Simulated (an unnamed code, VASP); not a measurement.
**Two plane-wave programs on SnTe**

```
Te Sn
1.0
     0.00000    3.15085    3.15085
     3.15085    0.00000    3.15085
     3.15085    3.15085    0.00000
Te Sn
1 1
Direct
  0.50000 0.50000 0.50000
  0.00000 0.00000 0.00000
```

Alike in both runs: functional PBEsol; k mesh 7 × 7 × 7; occupations fermi-dirac, width 0.05 eV; non-collinear spin, spin-orbit coupling.

|  | VASP | unnamed code |
| --- | --- | --- |
| version | VASP 6.6.1 | unnamed code |
| potentials or method | VASP PAW PBE potentials, release 64 (Te, Sn_d) | unnamed-code PAW |
| plane-wave cutoff (eV) | 520 | 420 |
| valence electrons in the cell | 20 | 30 |
| task | single point | band structure |

```csv
,VASP,unnamed code,unnamed code less VASP
pressure (GPa),-0.4,-0.4,-0.03
```

VASP's potentials were made for PBE, not for PBEsol. The functional is the same, so the differences come from potentials, cutoffs and numerics. VASP's potentials hold 20 valence electrons a cell and the unnamed code's 30, so a difference there can come from the potentials and not from the codes.

Run times:

|  | VASP | unnamed code |
| --- | --- | --- |
| wall time | not given | 24 s |
| run on | 1 core | 2 threads |
| processor | Intel Xeon Platinum 8488C (Sapphire Rapids) | Arm Neoverse V1 |
| launch command | `mpirun -np 1 vasp_ncl > vasp.out` | `dft run input.yaml --threads 2 --pin off --max-ram 5632MiB --backend cpu --events-out ev --progress --plain --runs-dir out` |

Each time is that of a single run on a host shared with other jobs, which can slow it. A time includes anything else that the run computed. The unnamed code was a development build.
